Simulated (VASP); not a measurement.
# TiRuN2 (R-3m) in VASP: single point with PBE

Aim: the single point of TiRuN2 with PBE.

Program: VASP 6.6.1. These are calculated values, not measurements. Logs are shortened: lines on timing, memory, paths and dates and some standing lists are left out, and cuts for length are marked.

### 1 The cell of the first run

Symmetry: R-3m, No. 166, trigonal system. The conventional cell has a = 3.171 Å, b = 3.171 Å, c = 13.264 Å, α = 90.00°, β = 90.00°, γ = 120.00°. Ti (site symmetry -3m) has 6 N at 2.14 Å and 6 Ru at 2.87 Å within 2.9 Å. Within 2.9 Å of Ru (site symmetry -3m) lie 6 N at 2.14 Å and 6 Ti at 2.87 Å. Within 2.9 Å of N (site symmetry 3m) lie 3 Ru at 2.14 Å and 3 Ti at 2.14 Å and 6 N at 2.86 to 2.88 Å.

### 2 Single point, PBE

Contents of INCAR:

```
SYSTEM = TiRuN2
PREC = Accurate
ENCUT = 600
EDIFF = 1E-6
ISMEAR = 0
SIGMA = 0.2
LREAL = .False.
LASPH = .True.
NELM = 120
ALGO = Normal
ISIF = 2
LWAVE = .False.
LCHARG = .False.
GGA = PE
NBANDS = 46
GGA_COMPAT = .False.
```

Contents of KPOINTS:

```
Automatic mesh
0
Gamma
  8 8 4
  0 0 0
```

Contents of POSCAR:

```
TiRuN2
1.0
   -1.5856136512      2.7463634050      0.0000000000
    0.0000000000     -1.8309089367      4.4212440212
    4.7568409535      2.7463634050      0.0000000000
Ti Ru N
2 2 4
Direct
    0.0000000000      0.0000000000      0.0000000000
    0.5000000000      0.0000000000      0.5000000000
    0.7500000000      0.5000000000      0.2500000000
    0.2500000000      0.5000000000      0.7500000000
    0.1255331359      0.2510662719      0.3751777120
    0.6255331359      0.2510662719      0.8751777120
    0.3744668641      0.7489337281      0.1248222880
    0.8744668641      0.7489337281      0.6248222880
```

Potentials or basis: VASP PAW PBE potentials, release 64 (Ti_sv, Ru_pv, N).

Run with:

```console
> cat potpaw_PBE.64/Ti_sv/POTCAR potpaw_PBE.64/Ru_pv/POTCAR potpaw_PBE.64/N/POTCAR > POTCAR
> mpirun -np 1 vasp_std > vasp.out
```

OUTCAR:

```text
SYSTEM = TiRuN2
   PREC = Accurate
   ENCUT = 600
   EDIFF = 1E-6
   ISMEAR = 0
   LREAL = .False.
   LASPH = .True.
   NELM = 120
   ISIF = 2
   GGA = PE

 ion  position               nearest neighbor table
   1  0.000  0.000  0.000-   6 2.14   7 2.14   8 2.14   5 2.14   6 2.14   7 2.14   3 2.87   4 2.87
                             3 2.87   4 2.87   3 2.87   4 2.87
   2  0.500  0.000  0.500-   5 2.14   8 2.14   7 2.14   6 2.14   8 2.14   5 2.14   4 2.87   3 2.87
                             3 2.87   4 2.87   3 2.87   4 2.87
   3  0.750  0.500  0.250-   6 2.14   8 2.14   7 2.14   5 2.14   7 2.14   5 2.14   2 2.87   1 2.87
                             1 2.87   2 2.87   1 2.87   2 2.87   4 3.17   4 3.17   4 3.17   4 3.17
   4  0.250  0.500  0.750-   5 2.14   7 2.14   6 2.14   8 2.14   8 2.14   6 2.14   1 2.87   2 2.87
                             1 2.87   2 2.87   1 2.87   2 2.87   3 3.17   3 3.17   3 3.17   3 3.17
   5  0.126  0.251  0.375-   4 2.14   3 2.14   3 2.14   2 2.14   1 2.14   2 2.14
   6  0.626  0.251  0.875-   3 2.14   4 2.14   4 2.14   1 2.14   2 2.14   1 2.14
   7  0.374  0.749  0.125-   4 2.14   3 2.14   3 2.14   1 2.14   2 2.14   1 2.14
   8  0.874  0.749  0.625-   3 2.14   4 2.14   4 2.14   2 2.14   1 2.14   2 2.14

  LATTYP: Found a base centered monoclinic cell.
 ALAT       =     9.0300510693
 B/A-ratio  =     0.3511859765
 C/A-ratio  =     0.6082719541
 COS(beta)  =    -0.2027573181

  Lattice vectors:

 A1 = (  -1.5856136512,   0.9154544683,   4.4212440212)
 A2 = (   0.0000000000,  -1.8309089367,   4.4212440212)
 A3 = (   4.7568409535,   2.7463634050,   0.0000000000)

Analysis of symmetry for initial positions (statically):
=====================================================================
 Subroutine PRICEL returns following result:

  LATTYP: Found a trigonal (rhomboedric) cell.
 ALAT       =     4.7853553922
 COS(alpha) =     0.7804181932

  Lattice vectors:

 A1 = (   0.0000000000,  -1.8309089367,   4.4212440212)
 A2 = (   1.5856136512,   0.9154544683,   4.4212440212)
 A3 = (  -1.5856136512,   0.9154544683,   4.4212440212)

   2 primitive cells build up your supercell.

 Routine SETGRP: Setting up the symmetry group for a
 base centered monoclinic supercell.

 Subroutine GETGRP returns: Found  4 space group operations
 (whereof  4 operations were pure point group operations)
 out of a pool of  4 trial point group operations.

The static configuration has the point symmetry C_2h.

Analysis of symmetry for dynamics (positions and initial velocities):
=====================================================================
 Subroutine PRICEL returns following result:

  LATTYP: Found a trigonal (rhomboedric) cell.
 ALAT       =     4.7853553922
 COS(alpha) =     0.7804181932

  Lattice vectors:

 A1 = (   0.0000000000,  -1.8309089367,   4.4212440212)
 A2 = (   1.5856136512,   0.9154544683,   4.4212440212)
 A3 = (  -1.5856136512,   0.9154544683,   4.4212440212)

   2 primitive cells build up your supercell.

 Routine SETGRP: Setting up the symmetry group for a
 base centered monoclinic supercell.

 Subroutine GETGRP returns: Found  4 space group operations
 (whereof  4 operations were pure point group operations)
 out of a pool of  4 trial point group operations.

The dynamic configuration has the point symmetry C_2h.

 Subroutine INISYM returns: Found  4 space group operations
 (whereof  4 operations are pure point group operations),
 and found     2 'primitive' translations

----------------------------------------------------------------------------------------

                                     Primitive cell

  volume of cell :      38.5061

  direct lattice vectors                    reciprocal lattice vectors
     0.000000000 -1.830908937  4.421244021     0.000000000 -0.364117872  0.075393562
     1.585613651  0.915454468  4.421244021     0.315335328  0.182058936  0.075393562
    -1.585613651  0.915454468  4.421244021    -0.315335328  0.182058936  0.075393562

  length of vectors
     4.785355392  4.785355392  4.785355392     0.371841383  0.371841383  0.371841383

  position of ions in fractional coordinates (direct lattice)
     0.000000000  0.000000000  0.000000000
     0.500000000  0.500000000  0.500000000
     0.750355424  0.750355424  0.750355424
     0.249644576  0.249644576  0.249644576

  ion indices of the primitive-cell ions
   primitive index   ion index
                 1           1
                 2           3
                 3           6
                 4           7

----------------------------------------------------------------------------------------

 KPOINTS: Automatic mesh

Automatic generation of k-mesh.
 Grid dimensions read from file:
 generate k-points for:    8    8    4

 Generating k-lattice:

  Cartesian coordinates                     Fractional coordinates (reciprocal lattice)
    -0.019708458  0.034136051  0.014136293     0.125000000  0.000000000  0.000000000
     0.000000000  0.000000000  0.028272586     0.000000000  0.125000000  0.000000000
     0.039416916  0.022757367  0.009424195    -0.000000000  0.000000000  0.250000000

  Length of vectors
     0.041875148  0.028272586  0.046480173

  Shift w.r.t. Gamma in fractional coordinates (k-lattice)
     0.000000000  0.000000000  0.000000000

 Subroutine IBZKPT returns following result:
 ===========================================

 Found     78 irreducible k-points:

 Following reciprocal coordinates:
            Coordinates               Weight
  0.000000  0.000000  0.000000      1.000000
  0.125000 -0.000000  0.000000      4.000000
  0.250000 -0.000000  0.000000      4.000000
  0.375000 -0.000000  0.000000      4.000000
  0.500000 -0.000000  0.000000      2.000000
  0.000000  0.125000  0.000000      2.000000
[... 16 lines left out ...]
  0.125000 -0.000000  0.250000      4.000000
  0.250000 -0.000000  0.250000      4.000000
 [... further k-points ...]
   k-points           NKPTS =     78   k-points in BZ     NKDIM =     78   number of bands    NBANDS=     46
   number of dos      NEDOS =    301   number of ions     NIONS =      8
   total plane-waves  NPLWV =  53760
   dimension x,y,z NGX =    28 NGY =   40 NGZ =   48
   dimension x,y,z NGXF=    56 NGYF=   80 NGZF=   96
   ions per type =               2   2   4
   NGX,Y,Z   is equivalent  to a cutoff of  14.68, 13.90, 14.53 a.u.
   NGXF,Y,Z  is equivalent  to a cutoff of  29.36, 27.79, 29.06 a.u.
 SYSTEM =  TiRuN2
   PREC   = accura    normal or accurate (medium, high low for compatibility)
   ISTART =      0    job   : 0-new  1-cont  2-samecut
   ICHARG =      2    charge: 1-file 2-atom 10-const
   ISPIN  =      1    spin polarized calculation?
   LNONCOLLINEAR =      F non collinear calculations
   LSORBIT =      F    spin-orbit coupling
   LASPH  =      T    aspherical Exc in radial PAW
   ENCUT  =  600.0 eV  44.10 Ry    6.64 a.u.   6.33  9.56 10.97*2*pi/ulx,y,z
   NELM   =    120;   NELMIN=  2; NELMDL= -5     # of ELM steps
   EDIFF  = 0.1E-05   stopping-criterion for ELM
   LREAL  =      F    real-space projection
   EDIFFG = 0.1E-04   stopping-criterion for IOM
   NSW    =      0    number of steps for IOM
   IBRION =     -1    ionic relax: 0-MD 1-quasi-New 2-CG
   NFREE  =      0    steps in history (QN), initial steepest desc. (CG)
   ISIF   =      2    stress and relaxation
   ISYM   =      2    0-nonsym 1-usesym 2-fastsym
   POTIM  = 0.5000    time-step for ionic-motion
   TEBEG  =    0.0;   TEEND  =   0.0 temperature during run
   PSTRESS=    0.0 pullay stress
   NELECT =      72.0000    total number of electrons
   NUPDOWN=      -1.0000    fix difference up-down
   EMIN   =  10.00;   EMAX   =-10.00  energy-range for DOS
   EFERMI =   0.00;   METHOD = LEGACY
   ISMEAR =     0;   SIGMA  =   0.20  broadening in eV -4-tet -1-fermi 0-gaus
   EFERMI_NEDOS =   21; number of points for ismear=-14 and -15
   IALGO  =     38    algorithm
   IMIX   =      4    mixing-type and parameters
     AMIX     =   0.40;   BMIX     =  1.00
     AMIX_MAG =   1.60;   BMIX_MAG =  1.00
  volume/ion in A,a.u.               =       9.63        64.96
  Fermi-wavevector in a.u.,A,eV,Ry     =   1.600783  3.025041 34.865000  2.562505
  Thomas-Fermi vector in A             =   2.697864
   LORBIT       =      0    0 simple, 1 ext, 2 COOP (PROOUT), +10 PAW based schemes
   GGA     = PE    functional components
   LHFCALC =     F    Hartree Fock is set to
   AEXX    =    0.0000 exact exchange contribution
   IVDW    =     0    specifies the selected vdW correction
   LEPSILON=     F    determine dielectric tensor
   LRPA    =     F    only Hartree local field effects (RPA)
 non-spin polarized calculation
 Gauss-broadening in eV      SIGMA  =   0.20
  energy-cutoff  :      600.00
  volume of cell :       77.01
 maximum number of plane-waves:      2590
 NGX is ok and might be reduce to    28
   NGX = 13   NGY = 19   NGZ = 21

 number of electron      71.9999991 magnetization

 Free energy of the ion-electron system (eV)
  ---------------------------------------------------
  ext. energy  EPLUGINS =         0.00000000
  ---------------------------------------------------
  free energy    TOTEN  =       -71.85237767 eV

  energy without entropy =      -71.81027378  energy(sigma->0) =      -71.83132572

 E-fermi :  11.6988     XC(G=0): -13.4570

 val. band max:       11.6619036327   @ k =  -0.3750   0.0000   0.2500
 cond. band min:      11.7277658037   @ k =   0.0000   0.1250   0.5000
 fundamental gap:      0.0658621710
 Fermi energy:        11.6988257723

 k-point     1 :       0.0000    0.0000    0.0000
  band No.  band energies     occupation
      1     -46.3979      2.00000
      2     -46.3654      2.00000
      3     -31.5733      2.00000
      4     -31.5316      2.00000
      5     -31.4940      2.00000
      6     -31.4337      2.00000
[... 38 lines left out ...]
     45      14.4120      0.00000
     46      14.7183      0.00000

 k-point     2 :       0.1250   -0.0000    0.0000
  band No.  band energies     occupation
      1     -46.3943      2.00000
      2     -46.3642      2.00000
      3     -31.5645      2.00000
      4     -31.5274      2.00000
      5     -31.4935      2.00000
      6     -31.4512      2.00000
[... 38 lines left out ...]
     45      13.8864      0.00000
     46      14.3722      0.00000

 k-point     3 :       0.2500   -0.0000    0.0000
  band No.  band energies     occupation
      1     -46.3851      2.00000
      2     -46.3619      2.00000
      3     -31.5405      2.00000
      4     -31.5167      2.00000
      5     -31.4929      2.00000
      6     -31.4915      2.00000
[... 38 lines left out ...]
     45      14.0396      0.00000
     46      14.2248      0.00000

 k-point     4 :       0.3750   -0.0000    0.0000
  band No.  band energies     occupation
      1     -46.3740      2.00000
      2     -46.3614      2.00000
      3     -31.5302      2.00000
      4     -31.5131      2.00000
      5     -31.5066      2.00000
      6     -31.5047      2.00000
[... 920 lines left out ...]
     45      13.7834      0.00000
     46      14.1456      0.00000

 k-point    23 :       0.1250   -0.0000    0.2500
  band No.  band energies     occupation
      1     -46.3899      2.00000
      2     -46.3686      2.00000
      3     -31.5427      2.00000
      4     -31.5222      2.00000
      5     -31.4987      2.00000
      6     -31.4426      2.00000
[... 38 lines left out ...]
     45      13.6668      0.00000
     46      13.9993      0.00000

 k-point    24 :       0.2500   -0.0000    0.2500
  band No.  band energies     occupation
      1     -46.3817      2.00000
      2     -46.3653      2.00000
      3     -31.5386      2.00000
      4     -31.5133      2.00000
      5     -31.4958      2.00000
      6     -31.4835      2.00000
[... 38 lines left out ...]
     45      14.3352      0.00000
     46      14.4023      0.00000

 [... further k-points ...]

------------------------ aborting loop because EDIFF is reached ----------------------------------------

  FORCE on cell =-STRESS in cart. coord.  units (eV):
  Direction    XX          YY          ZZ          XY          YZ          ZX
  --------------------------------------------------------------------------------------
  -------------------------------------------------------------------------------------
  Total        0.0784771      0.0777991      0.1729303      0.0005871     -0.0094262     -0.0163272
  in kB        1.6326523      1.6185478      3.5976739      0.0122148     -0.1961048     -0.3396744
  external PRESSURE =       2.2829580 kB  Pullay stress =       0.0000000 kB

 VOLUME and BASIS-vectors are now :
 -----------------------------------------------------------------------------
  energy-cutoff  :      600.00
  volume of cell :       77.01
      direct lattice vectors                 reciprocal lattice vectors
    -1.585613651  2.746363405  0.000000000    -0.157667664  0.273088404  0.113090342
     0.000000000 -1.830908937  4.421244021     0.000000000  0.000000000  0.226180685
     4.756840954  2.746363405  0.000000000     0.157667664  0.091029468  0.037696781

 POSITION                                       TOTAL-FORCE (eV/Angst)
 -----------------------------------------------------------------------------------
      0.00000      0.00000      0.00000         0.000000      0.000000     -0.000000
      1.58561      2.74636      0.00000         0.000000      0.000000     -0.000000
     -0.00000      1.83091      2.21062        -0.000000      0.000000     -0.000000
      3.17123      1.83091      2.21062         0.000000      0.000000     -0.000000
      1.58561      0.91545      1.11003        -0.003679     -0.002124      0.028190
      3.17123      3.66182      1.11003        -0.003679     -0.002124      0.028190
     -0.00000      0.00000      3.31122         0.003679      0.002124     -0.028190
      1.58561      2.74636      3.31122         0.003679      0.002124     -0.028190
 -----------------------------------------------------------------------------------
    total drift:                                0.000000      0.000000     -0.000000

  FREE ENERGIE OF THE ION-ELECTRON SYSTEM (eV)
  ---------------------------------------------------
  free  energy   TOTEN  =       -71.8523776656 eV

  energy  without entropy=      -71.8102737777  energy(sigma->0) =      -71.83132572
```

It took 5.3 min on 1 thread of Oxide Virtual Turin-like, shared host; peak memory 0.38 GiB.

What came out:

* Free energy: -71.8524 eV
* Pressure: 0.2 GPa
* Largest force: 0.029 eV/Å
* Band gap on the k mesh: zero (bands 36 and 37 overlap by 0.42 eV)

Forces on the atoms (eV/Å):
```
Ti   0.000  0.000  0.000
Ti   0.000  0.000  0.000
Ru   0.000  0.000  0.000
Ru   0.000  0.000  0.000
N   -0.004 -0.002  0.028
N   -0.004 -0.002  0.028
N    0.004  0.002 -0.028
N    0.004  0.002 -0.028
```

Levels at points of the mesh, in eV from the Fermi level:
| k point | band 34 | band 35 | band 36 | band 37 | band 38 | band 39 |
| --- | --- | --- | --- | --- | --- | --- |
| (0.00, 0.00, 0.00) | -1.05 | -0.74 | -0.39 | -0.39 | -0.27 | 0.18 |
| (0.50, 0.00, 0.00) | -0.92 | -0.63 | -0.63 | 1.15 | 1.15 | 1.59 |
| (0.00, 0.50, 0.00) | -0.98 | -0.96 | -0.51 | 0.11 | 0.11 | 0.32 |
| (0.00, 0.00, 0.50) | -0.92 | -0.13 | -0.13 | 0.74 | 0.74 | 0.76 |
| (0.50, 0.00, 0.50) | -0.74 | -0.51 | -0.27 | 0.18 | 0.50 | 1.33 |
| (0.00, 0.50, 0.50) | -1.57 | -0.41 | -0.41 | 0.82 | 0.82 | 1.00 |

The gap in the log of VASP goes by the Fermi energy; the results here count the filled bands.